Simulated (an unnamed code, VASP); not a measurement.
**Two plane-wave programs on Mo**

```xyz
1
Lattice="-1.5816 1.5816 1.5816 1.5816 -1.5816 1.5816 1.5816 1.5816 -1.5816" Properties=species:S:1:pos:R:3 pbc="T T T"
Mo    0.0000    0.0000    0.0000
```

Alike in both runs: functional PBE; k mesh 8 × 8 × 8; occupations gaussian, width 0.1 eV; no spin polarisation.

The unnamed code relaxed the structure, and its values are those at the end. VASP's run is a single point on that final structure, the one shown.

```csv
,VASP,unnamed code
version,VASP 6.6.1,unnamed code
potentials or method,"VASP PAW PBE potentials, release 64 (Mo_sv)","scalar-relativistic, plane waves, PAW"
plane-wave cutoff (eV),500,420
valence electrons in the cell,14,14
```

```csv
,VASP,unnamed code,unnamed code less VASP
gap on the k mesh at the Fermi level (eV),none,none,-
pressure (GPa),0.5,0.0,-0.51
```

A gap of «none» marks a metal or a gap that the smearing closes.

Cost of the runs:

|  | unnamed code | VASP |
| --- | --- | --- |
| wall time | 1.1 s | not given |
| run on | 6 threads | 1 core |
| processor | Intel Xeon Platinum 8259CL (Skylake/Cascade Lake) | Intel Xeon 8259CL |
| launch command | `dft run input.yaml --threads 6 --pin off --max-ram 18432MiB --backend cpu --events-out ev --progress --plain --runs-dir out` | `mpirun -np 1 vasp_std > vasp.out` |

Each time is that of a single run on a shared host, so it is rough. The unnamed code's time covers its whole relaxation, of 5 steps. The unnamed code was a development build.
